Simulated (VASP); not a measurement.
Ge2As3:

```
Ge As
1.0
     4.56665    0.00000    0.00000
    -2.28332    3.95483    0.00000
     0.00000    0.00000    8.08220
Ge As
2 3
Cartesian
  0.0000 0.0000 1.6740
  0.0000 0.0000 6.4082
  0.0000 2.6366 0.0000
  2.2833 1.3183 0.0000
  0.0000 0.0000 4.0411
```

The cell was generated, and may not be a known phase.

```yaml
Program: VASP 6.6.1
Task: relaxation of cell and atoms
Functional: PBE
Potentials_or_basis: VASP PAW PBE potentials, release 64 (Ge_d, As)
Cutoff: 600 eV
k_mesh: 12 × 12 × 6
Occupations: gaussian, width 0.1 eV
Spin: no spin polarisation
```

At the start: pressure -0.4 GPa; volume 29.19 Å³/atom.

**Question.** Where does the relaxation end?

**Answer.** Over 8 steps the energy falls by 4.0 meV/atom and the volume is 28.70 Å³/atom (-1.7 %); space group P6/mmm (No. 191, to 0.1 Å) before and after.

The path:
```
step  energy change (eV)  largest force (eV/Å)  pressure (GPa)  volume (Å³)
   1              0.0000                0.1086           -0.42       145.97
   2             -0.0074                0.2152            0.04       144.34
   3             -0.0078                0.2565            0.25       143.76
   4             -0.0140                0.1842            0.22       143.56
   5             -0.0195                0.0552            0.14       143.18
   6             -0.0197                0.0271            0.16       143.10
   7             -0.0197                0.0207           -0.12       143.94
   8             -0.0200                0.0017            0.01       143.52
```

Final structure:
```yaml
crystal:
  lattice:
    - [4.58696, 0.00000, 0.00000]
    - [-2.29348, 3.97243, 0.00000]
    - [0.00000, 0.00000, 7.87668]
  atoms:
    - { symbol: Ge, position: [0.00000, 0.00000, 0.19981] }
    - { symbol: Ge, position: [0.00000, 0.00000, 0.80019] }
    - { symbol: As, position: [0.33333, 0.66667, 0.00000] }
    - { symbol: As, position: [0.66667, 0.33333, 0.00000] }
    - { symbol: As, position: [0.00000, 0.00000, 0.50000] }
```

Caveat: an odd number of electrons without spin polarisation forces a metal; a magnetic or distorted state may lie lower.

Timing: the PBE cell relaxation behind this (5 atoms in its input) took 45 min (wall time) on one MPI rank of Intel Xeon 8259CL. Command: `mpirun -np 1 vasp_std > vasp.out`. The host was shared with other jobs.
